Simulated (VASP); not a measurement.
# Zn4O7 (a cell with a defect) in VASP: further runs, part 2 of 2

VASP 6.6.1. The steps go on from the part before.

## Step 3: Single point, PBE

INCAR reads:

```
PREC = Accurate ; ENCUT = 520
EDIFF = 1E-6 ; ISMEAR = 0
SIGMA = 0.05 ; LREAL = False
LASPH = True ; NELM = 120
ALGO = Normal ; ISIF = 2
LWAVE = False ; LCHARG = False
GGA = PE ; NBANDS = 56
GGA_COMPAT = False
```

KPOINTS reads:

```
regular mesh
0
Gamma
  4 4 4
```

POSCAR reads:

```
Zn4O7
1.0
    4.9489338490      0.0000000000      0.0000000000
    0.0000000000      4.9489338490      0.0000000000
    0.0000000000      0.0000000000      4.9489338490
Zn O
4 7
Direct
    0.0000000000      0.5000000000      0.5000000000
    0.5000000000      0.5000000000      0.0000000000
    0.5000000000      0.0000000000      0.5000000000
    0.0000000000      0.0000000000      0.0000000000
    0.0871646303      0.9128353697      0.4128353697
    0.9128353697      0.4128353697      0.0871646303
    0.5871646303      0.5871646303      0.5871646303
    0.4128353697      0.4128353697      0.4128353697
    0.0871646303      0.5871646303      0.9128353697
    0.9128353697      0.0871646303      0.5871646303
    0.5447504303      0.9243150061      0.0756849939
```

Potentials or basis: VASP PAW PBE potentials, release 64 (Zn, O).

Run with:

```bash
$ cat potpaw_PBE.64/Zn/POTCAR potpaw_PBE.64/O/POTCAR > POTCAR
$ mpirun -np 1 vasp_std > vasp.out
```

OUTCAR:

```text
PREC = Accurate
   ENCUT = 520
   EDIFF = 1E-6
   ISMEAR = 0
   LREAL = False
   LASPH = True
   NELM = 120
   ISIF = 2
   GGA = PE

 ion  position               nearest neighbor table
   1  0.000  0.500  0.500-   5 2.13   6 2.13   7 2.13   8 2.13   9 2.13  10 2.13
   2  0.500  0.500  0.000-   6 2.13   7 2.13   8 2.13   9 2.13  11 2.14
   3  0.500  0.000  0.500-   5 2.13   7 2.13   8 2.13  10 2.13  11 2.14
   4  0.000  0.000  0.000-   5 2.13   6 2.13   9 2.13  10 2.13  11 2.31
   5  0.087  0.913  0.413-  10 1.49   3 2.13   4 2.13   1 2.13
   6  0.913  0.413  0.087-   9 1.49   2 2.13   4 2.13   1 2.13
   7  0.587  0.587  0.587-   8 1.49   2 2.13   3 2.13   1 2.13
   8  0.413  0.413  0.413-   7 1.49   2 2.13   3 2.13   1 2.13
   9  0.087  0.587  0.913-   6 1.49   2 2.13   4 2.13   1 2.13
  10  0.913  0.087  0.587-   5 1.49   3 2.13   4 2.13   1 2.13
  11  0.545  0.924  0.076-   2 2.14   3 2.14   4 2.31

  LATTYP: Found a simple cubic cell.
 ALAT       =     4.9489338490

  Lattice vectors:

 A1 = (   4.9489338490,   0.0000000000,   0.0000000000)
 A2 = (   0.0000000000,   4.9489338490,   0.0000000000)
 A3 = (   0.0000000000,   0.0000000000,   4.9489338490)

Analysis of symmetry for initial positions (statically):
=====================================================================
 Subroutine PRICEL returns:
 Original cell was already a primitive cell.

 Routine SETGRP: Setting up the symmetry group for a
 simple cubic supercell.

 Subroutine GETGRP returns: Found  1 space group operations
 (whereof  1 operations were pure point group operations)
 out of a pool of 48 trial point group operations.

The static configuration has the point symmetry C_1 .

Analysis of symmetry for dynamics (positions and initial velocities):
=====================================================================
 Subroutine PRICEL returns:
 Original cell was already a primitive cell.

 Routine SETGRP: Setting up the symmetry group for a
 simple cubic supercell.

 Subroutine GETGRP returns: Found  1 space group operations
 (whereof  1 operations were pure point group operations)
 out of a pool of 48 trial point group operations.

The dynamic configuration has the point symmetry C_1 .

 Subroutine INISYM returns: Found  1 space group operations
 (whereof  1 operations are pure point group operations),
 and found     1 'primitive' translations

----------------------------------------------------------------------------------------

                                     Primitive cell

  volume of cell :     121.2090

  direct lattice vectors                    reciprocal lattice vectors
     4.948933849  0.000000000  0.000000000     0.202063723  0.000000000  0.000000000
     0.000000000  4.948933849  0.000000000     0.000000000  0.202063723  0.000000000
     0.000000000  0.000000000  4.948933849     0.000000000  0.000000000  0.202063723

  length of vectors
     4.948933849  4.948933849  4.948933849     0.202063723  0.202063723  0.202063723

  position of ions in fractional coordinates (direct lattice)
     0.000000000  0.500000000  0.500000000
     0.500000000  0.500000000  0.000000000
     0.500000000  0.000000000  0.500000000
     0.000000000  0.000000000  0.000000000
     0.087164630  0.912835370  0.412835370
     0.912835370  0.412835370  0.087164630
[... 75 lines left out ...]
   total plane-waves  NPLWV =  64000
   dimension x,y,z NGX =    40 NGY =   40 NGZ =   40
   dimension x,y,z NGXF=    80 NGYF=   80 NGZF=   80
   ions per type =               4   7
   NGX,Y,Z   is equivalent  to a cutoff of  13.44, 13.44, 13.44 a.u.
   NGXF,Y,Z  is equivalent  to a cutoff of  26.87, 26.87, 26.87 a.u.
 SYSTEM =  unknown system
   PREC   = accura    normal or accurate (medium, high low for compatibility)
   ISTART =      0    job   : 0-new  1-cont  2-samecut
   ICHARG =      2    charge: 1-file 2-atom 10-const
   ISPIN  =      1    spin polarized calculation?
   LNONCOLLINEAR =      F non collinear calculations
   LSORBIT =      F    spin-orbit coupling
   LASPH  =      T    aspherical Exc in radial PAW
   ENCUT  =  520.0 eV  38.22 Ry    6.18 a.u.   9.20  9.20  9.20*2*pi/ulx,y,z
   NELM   =    120;   NELMIN=  2; NELMDL= -5     # of ELM steps
   EDIFF  = 0.1E-05   stopping-criterion for ELM
   LREAL  =      F    real-space projection
   EDIFFG = 0.1E-04   stopping-criterion for IOM
   NSW    =      0    number of steps for IOM
   IBRION =     -1    ionic relax: 0-MD 1-quasi-New 2-CG
   NFREE  =      0    steps in history (QN), initial steepest desc. (CG)
   ISIF   =      2    stress and relaxation
   ISYM   =      2    0-nonsym 1-usesym 2-fastsym
   POTIM  = 0.5000    time-step for ionic-motion
   TEBEG  =    0.0;   TEEND  =   0.0 temperature during run
   PSTRESS=    0.0 pullay stress
   NELECT =      90.0000    total number of electrons
   NUPDOWN=      -1.0000    fix difference up-down
   EMIN   =  10.00;   EMAX   =-10.00  energy-range for DOS
   EFERMI =   0.00;   METHOD = LEGACY
   ISMEAR =     0;   SIGMA  =   0.05  broadening in eV -4-tet -1-fermi 0-gaus
   EFERMI_NEDOS =   21; number of points for ismear=-14 and -15
   IALGO  =     38    algorithm
   IMIX   =      4    mixing-type and parameters
     AMIX     =   0.40;   BMIX     =  1.00
     AMIX_MAG =   1.60;   BMIX_MAG =  1.00
  volume/ion in A,a.u.               =      11.02        74.36
  Fermi-wavevector in a.u.,A,eV,Ry     =   1.482441  2.801407 29.900580  2.197631
  Thomas-Fermi vector in A             =   2.596226
   LORBIT       =      0    0 simple, 1 ext, 2 COOP (PROOUT), +10 PAW based schemes
   GGA     = PE    functional components
   LHFCALC =     F    Hartree Fock is set to
   AEXX    =    0.0000 exact exchange contribution
   IVDW    =     0    specifies the selected vdW correction
   LEPSILON=     F    determine dielectric tensor
   LRPA    =     F    only Hartree local field effects (RPA)
 non-spin polarized calculation
 Gauss-broadening in eV      SIGMA  =   0.05
  energy-cutoff  :      520.00
  volume of cell :      121.21
 maximum number of plane-waves:      3294
 NGX is ok and might be reduce to    40
   NGX = 19   NGY = 19   NGZ = 19

 number of electron      89.9999989 magnetization

 Free energy of the ion-electron system (eV)
  ---------------------------------------------------
  ext. energy  EPLUGINS =         0.00000000
  ---------------------------------------------------
  free energy    TOTEN  =       -46.91596284 eV

  energy without entropy =      -46.91596284  energy(sigma->0) =      -46.91596284

 E-fermi :   2.2427     XC(G=0): -11.0167

 val. band max:        1.9260238205   @ k =   0.0000   0.0000   0.5000
 cond. band min:       3.4127273160   @ k =   0.0000   0.0000   0.0000
 fundamental gap:      1.4867034955
 Fermi energy:         2.2426899443

 k-point     1 :       0.0000    0.0000    0.0000
  band No.  band energies     occupation
      1     -20.0566      2.00000
      2     -19.5427      2.00000
      3     -19.5214      2.00000
      4     -13.8999      2.00000
      5     -13.8664      2.00000
      6     -13.7667      2.00000
[... 1405 lines left out ...]
     55      10.9815      0.00000
     56      11.4982      0.00000

 [... further k-points ...]

------------------------ aborting loop because EDIFF is reached ----------------------------------------

  FORCE on cell =-STRESS in cart. coord.  units (eV):
  Direction    XX          YY          ZZ          XY          YZ          ZX
  --------------------------------------------------------------------------------------
  -------------------------------------------------------------------------------------
  Total       -3.5350185     -3.3253004     -3.2752091      1.4326397      1.2952192     -1.4924161
  in kB      -46.7269379    -43.9548218    -43.2927002     18.9370625     17.1205977    -19.7272052
  external PRESSURE =     -44.6581533 kB  Pullay stress =       0.0000000 kB

 VOLUME and BASIS-vectors are now :
 -----------------------------------------------------------------------------
  energy-cutoff  :      520.00
  volume of cell :      121.21
      direct lattice vectors                 reciprocal lattice vectors
     4.948933849  0.000000000  0.000000000     0.202063723  0.000000000  0.000000000
     0.000000000  4.948933849  0.000000000     0.000000000  0.202063723  0.000000000
     0.000000000  0.000000000  4.948933849     0.000000000  0.000000000  0.202063723

 POSITION                                       TOTAL-FORCE (eV/Angst)
 -----------------------------------------------------------------------------------
      0.00000      2.47447      2.47447        -0.061275      0.097544     -0.077162
      2.47447      2.47447      0.00000         0.303094      1.202870      0.419026
      2.47447      0.00000      2.47447         0.300430     -0.416257     -1.195035
      0.00000      0.00000      0.00000        -0.946694     -0.412272      0.420488
      0.43137      4.51756      2.04309         0.183953      0.070573     -0.005944
      4.51756      2.04309      0.43137        -0.111314     -0.431156     -0.070840
      2.90584      2.90584      2.90584        -0.036841     -0.008263      0.366051
      2.04309      2.04309      2.04309        -0.126429     -0.524580      0.094356
      0.43137      2.90584      4.51756         0.324600     -0.089177     -0.156337
      4.51756      0.43137      2.90584        -0.086055      0.128340      0.592582
      2.69593      4.57437      0.37456         0.256532      0.382379     -0.387184
 -----------------------------------------------------------------------------------
    total drift:                               -0.000109     -0.000056      0.000043

  FREE ENERGIE OF THE ION-ELECTRON SYSTEM (eV)
  ---------------------------------------------------
  free  energy   TOTEN  =       -46.9159628363 eV

  energy  without entropy=      -46.9159628363  energy(sigma->0) =      -46.91596284
```

Wall time 6.5 min (1 thread of Oxide Virtual Turin-like, shared host); peak memory 0.3 GiB.

Results:

| Item | Value |
| --- | --- |
| Free energy | -46.9160 eV |
| Pressure | -4.5 GPa |
| Largest force | 1.309 eV/Å |
| Band gap on the k mesh | 1.49 eV |

Forces on the atoms (eV/Å):
```
Zn  -0.061  0.098 -0.077
Zn   0.303  1.203  0.419
Zn   0.300 -0.416 -1.195
Zn  -0.947 -0.412  0.420
O    0.184  0.071 -0.006
O   -0.111 -0.431 -0.071
O   -0.037 -0.008  0.366
O   -0.126 -0.525  0.094
O    0.325 -0.089 -0.156
O   -0.086  0.128  0.593
O    0.257  0.382 -0.387
```

Stress tensor (GPa, compression positive):
```
-4.67  1.89 -1.97
 1.89 -4.40  1.71
-1.97  1.71 -4.33
```

Levels at points of the mesh, in eV from the valence-band top:
```
           k point  band 42  band 43  band 44  band 45  band 46  band 47  band 48  band 49
(0.00, 0.00, 0.00)    -1.01    -0.24    -0.04    -0.02     1.49     3.30     3.35     3.50
(0.50, 0.00, 0.00)    -1.11    -0.81    -0.45    -0.02     2.03     2.81     3.35     4.05
(0.00, 0.50, 0.00)    -1.06    -0.88    -0.41    -0.01     2.05     2.83     3.32     4.12
(0.00, 0.00, 0.50)    -1.13    -0.86    -0.42     0.00     2.04     2.80     3.33     4.13
(0.50, 0.50, 0.00)    -1.30    -1.00    -0.54    -0.47     2.64     2.88     3.05     4.09
(0.00, 0.50, 0.50)    -1.23    -0.96    -0.56    -0.43     2.63     2.96     3.00     4.03
(0.50, 0.00, 0.50)    -1.31    -0.99    -0.59    -0.44     2.64     2.99     3.00     4.06
(0.50, 0.50, 0.50)    -1.84    -0.91    -0.84    -0.63     3.30     3.43     3.48     3.62
```

Caveat: the cell differs from its parent crystal (atoms taken out, atom 11 moved 0.125 of the way to it and -0.125 Å across, host rigid).
